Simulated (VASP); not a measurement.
# MgSi2N2 (P1) in VASP: single point with PBE

Aim: the single point of MgSi2N2 with PBE.

Everything below comes from runs of VASP 6.6.1. Logs are shortened: lines on timing, memory, paths and dates and some standing lists are left out, and cuts for length are marked.

### 1 The cell of the first run

The typed cell holds 10 atoms: a = 3.392 Å, b = 3.404 Å, c = 13.918 Å, α = 90.11°, β = 89.96°, γ = 119.97°.

### 2 Single point, PBE

The input, INCAR:

```
  ALGO = Normal
  EDIFF = 1E-6
  ENCUT = 840
  GGA = PE
  GGA_COMPAT = F
  ISIF = 2
  ISMEAR = 0
  LASPH = T
  LCHARG = F
  LREAL = F
  LWAVE = F
  NBANDS = 39
  NELM = 120
  PREC = Accurate
  SIGMA = 0.2
```

The input, KPOINTS:

```
k-points
0
Gamma
  6 6 2
```

The input, POSCAR:

```
MgSi2N2
1.0
    3.3917832624     -0.0028125696      0.0011977977
   -1.6982631819      2.9504635365     -0.0030427494
    0.0052352475     -0.0121210540     13.9184311741
Mg Si N
2 4 4
Direct
   -0.0002235595     -0.0002314064      0.4999783116
   -0.0000401717     -0.0001916172      0.0000178883
    0.3346165072      0.6670269445      0.1980904076
    0.3334073243      0.6676715582      0.6981095942
    0.6666333341      0.3325743471      0.3018897663
    0.6655481056      0.3332282705      0.8019094309
    0.3338713253      0.6670258274      0.0813512697
    0.3330413254      0.6673034578      0.5813682407
    0.6665063305      0.3326817178      0.4186338597
    0.6666394786      0.3329109002      0.9186512312
```

Potentials or basis: VASP PAW PBE potentials, release 64 (Mg_sv, Si, N).

Launch:

```console
$ cat potpaw_PBE.64/Mg_sv/POTCAR potpaw_PBE.64/Si/POTCAR potpaw_PBE.64/N/POTCAR > POTCAR
$ mpirun -np 1 vasp_std > vasp.out
```

OUTCAR:

```text
EDIFF = 1E-6
   ENCUT = 840
   GGA = PE
   ISIF = 2
   ISMEAR = 0
   LASPH = T
   LREAL = F
   NELM = 120
   PREC = Accurate

 ion  position               nearest neighbor table
   1  1.000  1.000  0.500-
   2  1.000  1.000  0.000-
   3  0.335  0.667  0.198-   7 1.62   5 2.44   5 2.44   5 2.44
   4  0.333  0.668  0.698-   8 1.62   6 2.44   6 2.44   6 2.44
   5  0.667  0.333  0.302-   9 1.62   3 2.44   3 2.44   3 2.44
   6  0.666  0.333  0.802-  10 1.62   4 2.44   4 2.44   4 2.44
   7  0.334  0.667  0.081-   3 1.62
   8  0.333  0.667  0.581-   4 1.62
   9  0.667  0.333  0.419-   5 1.62
  10  0.667  0.333  0.919-   6 1.62

  LATTYP: Found a triclinic cell.
 ALAT       =     5.8764260988
 B/A-ratio  =     0.5771849391
 C/A-ratio  =     2.5708374580
 COS(alpha) =     0.0000347398
 COS(beta)  =     0.1951718308
 COS(gamma) =     0.8649575465

  Lattice vectors:

 A1 = (  -5.0853033429,  -2.9448383973,   0.0006471540)
 A2 = (  -3.3917832624,   0.0028125696,  -0.0011977977)
 A3 = (  -0.0004921461,  -5.8859934494, -13.9135434730)

Analysis of symmetry for initial positions (statically):
=====================================================================
 Subroutine PRICEL returns:
 Original cell was already a primitive cell.

 Routine SETGRP: Setting up the symmetry group for a
 triclinic supercell.

 Subroutine GETGRP returns: Found  1 space group operations
 (whereof  1 operations were pure point group operations)
 out of a pool of  2 trial point group operations.

The static configuration has the point symmetry C_1 .

Analysis of symmetry for dynamics (positions and initial velocities):
=====================================================================
 Subroutine PRICEL returns:
 Original cell was already a primitive cell.

 Routine SETGRP: Setting up the symmetry group for a
 triclinic supercell.

 Subroutine GETGRP returns: Found  1 space group operations
 (whereof  1 operations were pure point group operations)
 out of a pool of  2 trial point group operations.

The dynamic configuration has the point symmetry C_1 .

 Subroutine INISYM returns: Found  1 space group operations
 (whereof  1 operations are pure point group operations),
 and found     1 'primitive' translations

----------------------------------------------------------------------------------------

                                     Primitive cell

  volume of cell :     139.2198

  direct lattice vectors                    reciprocal lattice vectors
     3.391783262 -0.002812570  0.001197798     0.294970936  0.169782946  0.000036908
    -1.698263182  2.950463537 -0.003042749     0.000281081  0.339091887  0.000295197
     0.005235247 -0.012121054 13.918431174    -0.000025323  0.000059519  0.071847239

  length of vectors
     3.391784640  3.404312291 13.918437437     0.340344095  0.339092132  0.071847268

  position of ions in fractional coordinates (direct lattice)
     0.999776440  0.999768594  0.499978312
     0.999959828  0.999808383  0.000017888
     0.334616507  0.667026945  0.198090408
     0.333407324  0.667671558  0.698109594
     0.666633334  0.332574347  0.301889766
     0.665548106  0.333228271  0.801909431
     0.333871325  0.667025827  0.081351270
     0.333041325  0.667303458  0.581368241
     0.666506330  0.332681718  0.418633860
     0.666639479  0.332910900  0.918651231

  ion indices of the primitive-cell ions
   primitive index   ion index
                 1           1
                 2           2
                 3           3
                 4           4
                 5           5
                 6           6
                 7           7
                 8           8
                 9           9
                10          10

----------------------------------------------------------------------------------------

 KPOINTS: k-points

Automatic generation of k-mesh.
 Grid dimensions read from file:
 generate k-points for:    6    6    2

 Generating k-lattice:

  Cartesian coordinates                     Fractional coordinates (reciprocal lattice)
     0.049161823  0.028297158  0.000006151     0.166666667 -0.000000000  0.000000000
     0.000046847  0.056515314  0.000049200    -0.000000000  0.166666667  0.000000000
    -0.000012662  0.000029759  0.035923620    -0.000000000  0.000000000  0.500000000

  Length of vectors
     0.056724016  0.056515355  0.035923634

  Shift w.r.t. Gamma in fractional coordinates (k-lattice)
     0.000000000  0.000000000  0.000000000

 Subroutine IBZKPT returns following result:
 ===========================================

 Found     40 irreducible k-points:

 Following reciprocal coordinates:
            Coordinates               Weight
  0.000000  0.000000  0.000000      1.000000
  0.166667  0.000000  0.000000      2.000000
  0.333333 -0.000000  0.000000      2.000000
  0.500000  0.000000  0.000000      1.000000
  0.000000  0.166667  0.000000      2.000000
  0.166667  0.166667 -0.000000      2.000000
[... 16 lines left out ...]
  0.333333 -0.000000  0.500000      2.000000
  0.500000  0.000000  0.500000      1.000000
 [... further k-points ...]
   k-points           NKPTS =     40   k-points in BZ     NKDIM =     40   number of bands    NBANDS=     39
   number of dos      NEDOS =    301   number of ions     NIONS =     10
   total plane-waves  NPLWV = 143360
   dimension x,y,z NGX =    32 NGY =   32 NGZ =  140
   dimension x,y,z NGXF=    64 NGYF=   64 NGZF=  280
   ions per type =               2   4   4
   NGX,Y,Z   is equivalent  to a cutoff of  15.68, 15.63, 16.72 a.u.
   NGXF,Y,Z  is equivalent  to a cutoff of  31.37, 31.25, 33.44 a.u.
 SYSTEM =  unknown system
   PREC   = accura    normal or accurate (medium, high low for compatibility)
   ISTART =      0    job   : 0-new  1-cont  2-samecut
   ICHARG =      2    charge: 1-file 2-atom 10-const
   ISPIN  =      1    spin polarized calculation?
   LNONCOLLINEAR =      F non collinear calculations
   LSORBIT =      F    spin-orbit coupling
   LASPH  =      T    aspherical Exc in radial PAW
   ENCUT  =  840.0 eV  61.74 Ry    7.86 a.u.   8.02  8.04 32.89*2*pi/ulx,y,z
   NELM   =    120;   NELMIN=  2; NELMDL= -5     # of ELM steps
   EDIFF  = 0.1E-05   stopping-criterion for ELM
   LREAL  =      F    real-space projection
   EDIFFG = 0.1E-04   stopping-criterion for IOM
   NSW    =      0    number of steps for IOM
   IBRION =     -1    ionic relax: 0-MD 1-quasi-New 2-CG
   NFREE  =      0    steps in history (QN), initial steepest desc. (CG)
   ISIF   =      2    stress and relaxation
   ISYM   =      2    0-nonsym 1-usesym 2-fastsym
   POTIM  = 0.5000    time-step for ionic-motion
   TEBEG  =    0.0;   TEEND  =   0.0 temperature during run
   PSTRESS=    0.0 pullay stress
   NELECT =      56.0000    total number of electrons
   NUPDOWN=      -1.0000    fix difference up-down
   EMIN   =  10.00;   EMAX   =-10.00  energy-range for DOS
   EFERMI =   0.00;   METHOD = LEGACY
   ISMEAR =     0;   SIGMA  =   0.20  broadening in eV -4-tet -1-fermi 0-gaus
   EFERMI_NEDOS =   21; number of points for ismear=-14 and -15
   IALGO  =     38    algorithm
   IMIX   =      4    mixing-type and parameters
     AMIX     =   0.40;   BMIX     =  1.00
     AMIX_MAG =   1.60;   BMIX_MAG =  1.00
  volume/ion in A,a.u.               =      13.92        93.95
  Fermi-wavevector in a.u.,A,eV,Ry     =   1.208474  2.283684 19.870066  1.460409
  Thomas-Fermi vector in A             =   2.344080
   LORBIT       =      0    0 simple, 1 ext, 2 COOP (PROOUT), +10 PAW based schemes
   GGA     = PE    functional components
   LHFCALC =     F    Hartree Fock is set to
   AEXX    =    0.0000 exact exchange contribution
   IVDW    =     0    specifies the selected vdW correction
   LEPSILON=     F    determine dielectric tensor
   LRPA    =     F    only Hartree local field effects (RPA)
 non-spin polarized calculation
 Gauss-broadening in eV      SIGMA  =   0.20
  energy-cutoff  :      840.00
  volume of cell :      139.22
 maximum number of plane-waves:      7734
   NGX = 17   NGY = 17   NGZ = 65

 number of electron      55.9999976 magnetization

 Free energy of the ion-electron system (eV)
  ---------------------------------------------------
  ext. energy  EPLUGINS =         0.00000000
  ---------------------------------------------------
  free energy    TOTEN  =       -59.41337509 eV

  energy without entropy =      -59.35388747  energy(sigma->0) =      -59.38363128

 E-fermi :   4.1751     XC(G=0): -10.0717

 val. band max:        4.1740890818   @ k =   0.5000   0.1667   0.5000
 cond. band min:       4.1780735592   @ k =   0.3333   0.5000   0.5000
 fundamental gap:      0.0039844775
 Fermi energy:         4.1750859869

 k-point     1 :       0.0000    0.0000    0.0000
  band No.  band energies     occupation
      1     -69.2504      2.00000
      2     -69.2498      2.00000
      3     -36.0329      2.00000
      4     -36.0324      2.00000
      5     -35.9916      2.00000
      6     -35.9915      2.00000
[... 31 lines left out ...]
     38      10.2367      0.00000
     39      10.8642      0.00000

 k-point     2 :       0.1667    0.0000    0.0000
  band No.  band energies     occupation
      1     -69.2504      2.00000
      2     -69.2498      2.00000
      3     -36.0324      2.00000
      4     -36.0318      2.00000
      5     -35.9952      2.00000
      6     -35.9944      2.00000
[... 31 lines left out ...]
     38      11.5339      0.00000
     39      12.1976      0.00000

 k-point     3 :       0.3333   -0.0000    0.0000
  band No.  band energies     occupation
      1     -69.2500      2.00000
      2     -69.2494      2.00000
      3     -36.0313      2.00000
      4     -36.0307      2.00000
      5     -36.0022      2.00000
      6     -36.0014      2.00000
[... 31 lines left out ...]
     38      12.1559      0.00000
     39      12.6902      0.00000

 k-point     4 :       0.5000    0.0000    0.0000
  band No.  band energies     occupation
      1     -69.2499      2.00000
      2     -69.2492      2.00000
      3     -36.0308      2.00000
      4     -36.0302      2.00000
      5     -36.0057      2.00000
      6     -36.0049      2.00000
[... 31 lines left out ...]
     38      11.9906      0.00000
     39      12.5256      0.00000
[... 754 lines left out ...]
     38      11.4558      0.00000
     39      12.1131      0.00000

 k-point    23 :       0.3333   -0.0000    0.5000
  band No.  band energies     occupation
      1     -69.2500      2.00000
      2     -69.2494      2.00000
      3     -36.0313      2.00000
      4     -36.0308      2.00000
      5     -36.0022      2.00000
      6     -36.0014      2.00000
[... 31 lines left out ...]
     38      12.3593      0.00000
     39      12.3736      0.00000

 k-point    24 :       0.5000    0.0000    0.5000
  band No.  band energies     occupation
      1     -69.2498      2.00000
      2     -69.2492      2.00000
      3     -36.0308      2.00000
      4     -36.0302      2.00000
      5     -36.0057      2.00000
      6     -36.0049      2.00000
[... 31 lines left out ...]
     38      12.1738      0.00000
     39      12.2463      0.00000

 [... further k-points ...]

------------------------ aborting loop because EDIFF is reached ----------------------------------------

  FORCE on cell =-STRESS in cart. coord.  units (eV):
  Direction    XX          YY          ZZ          XY          YZ          ZX
  --------------------------------------------------------------------------------------
  -------------------------------------------------------------------------------------
  Total       -0.0172322     -0.1207275      0.4396805      0.0348164      0.0249821     -0.0334915
  in kB       -0.1983130     -1.3893629      5.0599578      0.4006757      0.2875007     -0.3854291
  external PRESSURE =       1.1574273 kB  Pullay stress =       0.0000000 kB

 VOLUME and BASIS-vectors are now :
 -----------------------------------------------------------------------------
  energy-cutoff  :      840.00
  volume of cell :      139.22
      direct lattice vectors                 reciprocal lattice vectors
     3.391783262 -0.002812570  0.001197798     0.294970936  0.169782946  0.000036908
    -1.698263182  2.950463537 -0.003042749     0.000281081  0.339091887  0.000295197
     0.005235247 -0.012121054 13.918431174    -0.000025323  0.000059519  0.071847239

 POSITION                                       TOTAL-FORCE (eV/Angst)
 -----------------------------------------------------------------------------------
      1.69577      2.94091      6.95707        -0.001017      0.002041      0.001367
      1.69371      2.94709     -0.00160         0.002092      0.001576     -0.001325
      0.00320      1.96470      2.75548        -0.001025     -0.000526      0.100179
      0.00062      1.96054      9.71496         0.002376     -0.001347      0.097924
      1.69786      0.97571      4.20162        -0.001391      0.000667     -0.097366
      1.69568      0.97159     11.16110         0.000354     -0.000343     -0.098034
      0.00006      1.96611      1.13065        -0.001442     -0.000543     -0.058071
     -0.00061      1.96087      8.09010         0.003277     -0.002027     -0.059088
      1.69786      0.97462      5.82651        -0.001416      0.000721      0.057002
      1.70054      0.96923     12.78597        -0.001809     -0.000217      0.057414
 -----------------------------------------------------------------------------------
    total drift:                               -0.000006     -0.000183      0.000096

  FREE ENERGIE OF THE ION-ELECTRON SYSTEM (eV)
  ---------------------------------------------------
  free  energy   TOTEN  =       -59.4133750887 eV

  energy  without entropy=      -59.3538874708  energy(sigma->0) =      -59.38363128
```

Run time: 14 min. Hardware: 1 thread of AMD EPYC 7R43 (Zen 3), shared host; peak memory 0.55 GiB.

Results:

| Quantity | Value |
| --- | --- |
| Free energy | -59.4134 eV |
| Pressure | 0.1 GPa |
| Largest force | 0.100 eV/Å |
| Band gap on the k mesh | zero (bands 28 and 29 overlap by 2.76 eV) |

Forces on the atoms (eV/Å):
```
Mg  -0.001  0.002  0.001
Mg   0.002  0.002 -0.001
Si  -0.001 -0.001  0.100
Si   0.002 -0.001  0.098
Si  -0.001  0.001 -0.097
Si   0.000  0.000 -0.098
N   -0.001 -0.001 -0.058
N    0.003 -0.002 -0.059
N   -0.001  0.001  0.057
N   -0.002  0.000  0.057
```
